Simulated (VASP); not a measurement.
# La2ScN3 (Pm) in VASP: single point with PBEsol

Aim: the single point of La2ScN3 with PBEsol.

Everything below comes from runs of VASP 6.6.1. Logs are shortened: lines on timing, memory, paths and dates and some standing lists are left out, and cuts for length are marked.

## 1. The cell of the first run

The typed cell holds 6 atoms: a = 3.508 Å, b = 3.322 Å, c = 8.997 Å, α = 90.00°, β = 101.24°, γ = 90.00°.

## 2. Single point, PBEsol

Input file INCAR:

```
  ALGO = Normal
  EDIFF = 1E-6
  ENCUT = 600
  GGA = PS
  GGA_COMPAT = F
  ISIF = 2
  ISMEAR = -1
  LASPH = T
  LCHARG = F
  LMAXMIX = 6
  LREAL = F
  LWAVE = F
  NBANDS = 33
  NELM = 200
  PREC = Accurate
  SIGMA = 0.03
```

Input file KPOINTS:

```
k-points
0
Gamma
  6 6 4
```

Input file POSCAR:

```
La2ScN3
1.0
    3.4849304235      0.0000000000     -0.4041997053
    0.0000000000      3.3219686576      0.0000000000
   -0.7251663664      0.0000000000      8.9678392829
La Sc N
2 1 3
Direct
   -0.1972790476      0.0000000000      0.0224379725
    0.4767129819      0.0000000000      0.3701115109
    1.1387056050      0.5000000000      0.6942461074
    0.3606852306      0.5000000000      0.1377740066
    0.6967778512      0.5000000000      0.8103779510
    0.0241973788      0.5000000000      0.4650534515
```

Potentials or basis: VASP PAW PBE potentials, release 64 (La, Sc_sv, N).

On the command line:

```console
cat potpaw_PBE.64/La/POTCAR potpaw_PBE.64/Sc_sv/POTCAR potpaw_PBE.64/N/POTCAR > POTCAR
mpirun -np 1 vasp_std > vasp.out
```

OUTCAR:

```text
EDIFF = 1E-6
   ENCUT = 600
   GGA = PS
   ISIF = 2
   ISMEAR = -1
   LASPH = T
   LREAL = F
   NELM = 200
   PREC = Accurate

 ion  position               nearest neighbor table
   1  0.803  0.000  0.022-   5 2.50   5 2.50   4 2.62   4 2.62   4 2.62   4 2.62   2 3.53   2 3.53

   2  0.477  0.000  0.370-   6 2.56   6 2.56   6 2.56   6 2.56   4 2.64   4 2.64   1 3.53   1 3.53

   3  0.139  0.500  0.694-   6 2.02   5 2.03   5 2.03
   4  0.361  0.500  0.138-   1 2.62   1 2.62   1 2.62   1 2.62   2 2.64   2 2.64
   5  0.697  0.500  0.810-   3 2.03   3 2.03   1 2.50   1 2.50
   6  0.024  0.500  0.465-   3 2.02   2 2.56   2 2.56   2 2.56   2 2.56

  LATTYP: Found a simple monoclinic cell.
 ALAT       =     3.5082926700
 B/A-ratio  =     0.9468904023
 C/A-ratio  =     2.5645269421
 COS(beta)  =    -0.1949009981

  Lattice vectors:

 A1 = (   3.4849304235,   0.0000000000,  -0.4041997053)
 A2 = (   0.0000000000,   3.3219686576,   0.0000000000)
 A3 = (  -0.7251663664,   0.0000000000,   8.9678392829)

Analysis of symmetry for initial positions (statically):
=====================================================================
 Subroutine PRICEL returns:
 Original cell was already a primitive cell.

 Routine SETGRP: Setting up the symmetry group for a
 simple monoclinic supercell.

 Subroutine GETGRP returns: Found  2 space group operations
 (whereof  2 operations were pure point group operations)
 out of a pool of  4 trial point group operations.

The static configuration has the point symmetry C_1h.

Analysis of symmetry for dynamics (positions and initial velocities):
=====================================================================
 Subroutine PRICEL returns:
 Original cell was already a primitive cell.

 Routine SETGRP: Setting up the symmetry group for a
 simple monoclinic supercell.

 Subroutine GETGRP returns: Found  2 space group operations
 (whereof  2 operations were pure point group operations)
 out of a pool of  4 trial point group operations.

The dynamic configuration has the point symmetry C_1h.

 Subroutine INISYM returns: Found  2 space group operations
 (whereof  2 operations are pure point group operations),
 and found     1 'primitive' translations

----------------------------------------------------------------------------------------

                                     Primitive cell

  volume of cell :     102.8454

  direct lattice vectors                    reciprocal lattice vectors
     3.484930423  0.000000000 -0.404199705     0.289666527  0.000000000  0.023423304
     0.000000000  3.321968658  0.000000000     0.000000000  0.301026320  0.000000000
    -0.725166366  0.000000000  8.967839283     0.013055890  0.000000000  0.112565319

  length of vectors
     3.508292670  3.321968658  8.997111073     0.290612023  0.301026320  0.113319934

  position of ions in fractional coordinates (direct lattice)
     0.802720952  0.000000000  0.022437973
     0.476712982  0.000000000  0.370111511
     0.138705605  0.500000000  0.694246107
     0.360685231  0.500000000  0.137774007
     0.696777851  0.500000000  0.810377951
     0.024197379  0.500000000  0.465053451

  ion indices of the primitive-cell ions
   primitive index   ion index
                 1           1
                 2           2
                 3           3
                 4           4
                 5           5
                 6           6

----------------------------------------------------------------------------------------

 KPOINTS: k-points

Automatic generation of k-mesh.
 Grid dimensions read from file:
 generate k-points for:    6    6    4

 Generating k-lattice:

  Cartesian coordinates                     Fractional coordinates (reciprocal lattice)
     0.048277754  0.000000000  0.003903884     0.166666667  0.000000000  0.000000000
     0.000000000  0.050171053  0.000000000     0.000000000  0.166666667  0.000000000
     0.003263973  0.000000000  0.028141330     0.000000000  0.000000000  0.250000000

  Length of vectors
     0.048435337  0.050171053  0.028329983

  Shift w.r.t. Gamma in fractional coordinates (k-lattice)
     0.000000000  0.000000000  0.000000000

 Subroutine IBZKPT returns following result:
 ===========================================

 Found     56 irreducible k-points:

 Following reciprocal coordinates:
            Coordinates               Weight
  0.000000  0.000000  0.000000      1.000000
  0.166667  0.000000  0.000000      2.000000
  0.333333  0.000000  0.000000      2.000000
  0.500000  0.000000  0.000000      1.000000
  0.000000  0.166667  0.000000      2.000000
  0.166667  0.166667  0.000000      4.000000
[... 16 lines left out ...]
  0.000000  0.166667  0.250000      4.000000
  0.166667  0.166667  0.250000      4.000000
 [... further k-points ...]
   k-points           NKPTS =     56   k-points in BZ     NKDIM =     56   number of bands    NBANDS=     33
   number of dos      NEDOS =    301   number of ions     NIONS =      6
   total plane-waves  NPLWV =  56448
   dimension x,y,z NGX =    28 NGY =   28 NGZ =   72
   dimension x,y,z NGXF=    56 NGYF=   56 NGZF=  144
   ions per type =               2   1   3
   NGX,Y,Z   is equivalent  to a cutoff of  13.27, 14.01, 13.30 a.u.
   NGXF,Y,Z  is equivalent  to a cutoff of  26.54, 28.02, 26.61 a.u.
 SYSTEM =  unknown system
   PREC   = accura    normal or accurate (medium, high low for compatibility)
   ISTART =      0    job   : 0-new  1-cont  2-samecut
   ICHARG =      2    charge: 1-file 2-atom 10-const
   ISPIN  =      1    spin polarized calculation?
   LNONCOLLINEAR =      F non collinear calculations
   LSORBIT =      F    spin-orbit coupling
   LASPH  =      T    aspherical Exc in radial PAW
   ENCUT  =  600.0 eV  44.10 Ry    6.64 a.u.   7.01  6.63 17.97*2*pi/ulx,y,z
   NELM   =    200;   NELMIN=  2; NELMDL= -5     # of ELM steps
   EDIFF  = 0.1E-05   stopping-criterion for ELM
   LREAL  =      F    real-space projection
   EDIFFG = 0.1E-04   stopping-criterion for IOM
   NSW    =      0    number of steps for IOM
   IBRION =     -1    ionic relax: 0-MD 1-quasi-New 2-CG
   NFREE  =      0    steps in history (QN), initial steepest desc. (CG)
   ISIF   =      2    stress and relaxation
   ISYM   =      2    0-nonsym 1-usesym 2-fastsym
   POTIM  = 0.5000    time-step for ionic-motion
   TEBEG  =    0.0;   TEEND  =   0.0 temperature during run
   PSTRESS=    0.0 pullay stress
   NELECT =      48.0000    total number of electrons
   NUPDOWN=      -1.0000    fix difference up-down
   EMIN   =  10.00;   EMAX   =-10.00  energy-range for DOS
   EFERMI =   0.00;   METHOD = LEGACY
   ISMEAR =    -1;   SIGMA  =   0.03  broadening in eV -4-tet -1-fermi 0-gaus
   EFERMI_NEDOS =   21; number of points for ismear=-14 and -15
   IALGO  =     38    algorithm
   IMIX   =      4    mixing-type and parameters
     AMIX     =   0.40;   BMIX     =  1.00
     AMIX_MAG =   1.60;   BMIX_MAG =  1.00
  volume/ion in A,a.u.               =      17.14       115.67
  Fermi-wavevector in a.u.,A,eV,Ry     =   1.269873  2.399712 21.940442  1.612577
  Thomas-Fermi vector in A             =   2.402891
   LORBIT       =      0    0 simple, 1 ext, 2 COOP (PROOUT), +10 PAW based schemes
   GGA     = PS    functional components
   LHFCALC =     F    Hartree Fock is set to
   AEXX    =    0.0000 exact exchange contribution
   IVDW    =     0    specifies the selected vdW correction
   LEPSILON=     F    determine dielectric tensor
   LRPA    =     F    only Hartree local field effects (RPA)
 non-spin polarized calculation
  energy-cutoff  :      600.00
  volume of cell :      102.85
 maximum number of plane-waves:      3467
   NGX = 15   NGY = 13   NGZ = 35

 number of electron      47.9999998 magnetization

 Free energy of the ion-electron system (eV)
  ---------------------------------------------------
  ext. energy  EPLUGINS =         0.00000000
  ---------------------------------------------------
  free energy    TOTEN  =       -49.99581812 eV

  energy without entropy =      -49.99294892  energy(sigma->0) =      -49.99438352

 E-fermi :   6.7659     XC(G=0): -10.7523

 val. band max:        6.7303163586   @ k =   0.3333   0.5000   0.0000
 cond. band min:       6.8284333879   @ k =   0.0000   0.0000   0.2500
 fundamental gap:      0.0981170293
 Fermi energy:         6.7659049118

 k-point     1 :       0.0000    0.0000    0.0000
  band No.  band energies     occupation
      1     -41.2482      2.00000
      2     -24.5723      2.00000
      3     -24.3983      2.00000
      4     -20.2167      2.00000
      5     -20.0164      2.00000
      6     -19.8789      2.00000
[... 25 lines left out ...]
     32      10.5513      0.00000
     33      10.5735      0.00000

 k-point     2 :       0.1667    0.0000    0.0000
  band No.  band energies     occupation
      1     -41.2451      2.00000
      2     -24.5243      2.00000
      3     -24.3661      2.00000
      4     -20.2138      2.00000
      5     -20.0142      2.00000
      6     -19.9297      2.00000
[... 25 lines left out ...]
     32      10.3784      0.00000
     33      10.6042      0.00000

 k-point     3 :       0.3333    0.0000    0.0000
  band No.  band energies     occupation
      1     -41.2391      2.00000
      2     -24.4215      2.00000
      3     -24.3049      2.00000
      4     -20.2080      2.00000
      5     -20.0503      2.00000
      6     -19.9884      2.00000
[... 25 lines left out ...]
     32      10.3942      0.00000
     33      10.6493      0.00000

 k-point     4 :       0.5000    0.0000    0.0000
  band No.  band energies     occupation
      1     -41.2360      2.00000
      2     -24.3641      2.00000
      3     -24.2783      2.00000
      4     -20.2051      2.00000
      5     -20.0968      2.00000
      6     -19.9883      2.00000
[... 673 lines left out ...]
     32      10.3863      0.00000
     33      10.5807      0.00000

 k-point    23 :       0.0000    0.1667    0.2500
  band No.  band energies     occupation
      1     -41.2438      2.00000
      2     -24.5058      2.00000
      3     -24.3335      2.00000
      4     -20.2644      2.00000
      5     -20.0114      2.00000
      6     -19.8744      2.00000
[... 25 lines left out ...]
     32      10.3954      0.00000
     33      10.5132      0.00000

 k-point    24 :       0.1667    0.1667    0.2500
  band No.  band energies     occupation
      1     -41.2407      2.00000
      2     -24.4590      2.00000
      3     -24.3022      2.00000
      4     -20.2612      2.00000
      5     -20.0090      2.00000
      6     -19.9247      2.00000
[... 25 lines left out ...]
     32      10.4331      0.00000
     33      10.6359      0.00000

 [... further k-points ...]
[... 5 lines left out ...]
  --------------------------------------------------------------------------------------
  -------------------------------------------------------------------------------------
  Total        0.0878345     -0.1251516      0.1069563      0.0000000      0.0000000     -0.0020592
  in kB        1.3683302     -1.9496743      1.6662184      0.0000000      0.0000000     -0.0320793
  external PRESSURE =       0.3616248 kB  Pullay stress =       0.0000000 kB

 VOLUME and BASIS-vectors are now :
 -----------------------------------------------------------------------------
  energy-cutoff  :      600.00
  volume of cell :      102.85
      direct lattice vectors                 reciprocal lattice vectors
     3.484930423  0.000000000 -0.404199705     0.289666527  0.000000000  0.023423304
     0.000000000  3.321968658  0.000000000     0.000000000  0.301026320  0.000000000
    -0.725166366  0.000000000  8.967839283     0.013055890  0.000000000  0.112565319

 POSITION                                       TOTAL-FORCE (eV/Angst)
 -----------------------------------------------------------------------------------
      2.78116      0.00000     -0.12324        -0.000358      0.000000     -0.008214
      1.39292      0.00000      3.12641         0.000546      0.000000      0.006234
     -0.02006      1.66098      6.16982        -0.000223      0.000000      0.004216
      1.15705      1.66098      1.08975        -0.000065      0.000000      0.001608
      1.84056      1.66098      6.98570         0.008230      0.000000      0.069085
     -0.25291      1.66098      4.16074        -0.008130      0.000000     -0.072929
 -----------------------------------------------------------------------------------
    total drift:                                0.000199     -0.000000     -0.000659

  FREE ENERGIE OF THE ION-ELECTRON SYSTEM (eV)
  ---------------------------------------------------
  free  energy   TOTEN  =       -49.9958181177 eV

  energy  without entropy=      -49.9929489246  energy(sigma->0) =      -49.99438352
```

Run time: 6.5 min. Hardware: 1 thread of Oxide Virtual Turin-like, shared host; peak memory 0.37 GiB.

What came out:

- Free energy: -49.9958 eV
- Pressure: 0.0 GPa
- Largest force: 0.073 eV/Å
- Band gap on the k mesh: zero (bands 24 and 25 overlap by 0.22 eV)

Forces on the atoms (eV/Å):
```
La   0.000  0.000 -0.008
La   0.001  0.000  0.006
Sc   0.000  0.000  0.004
N    0.000  0.000  0.002
N    0.008  0.000  0.069
N   -0.008  0.000 -0.073
```

Caveat: semilocal functionals underestimate gaps, and a narrow one can read as zero; the PAW data sets were made with another functional, which shifts forces and pressure a little; spin-orbit coupling is left out, which moves the levels of the heavy elements.

The gap in the log of VASP goes by the Fermi energy; the results here count the filled bands.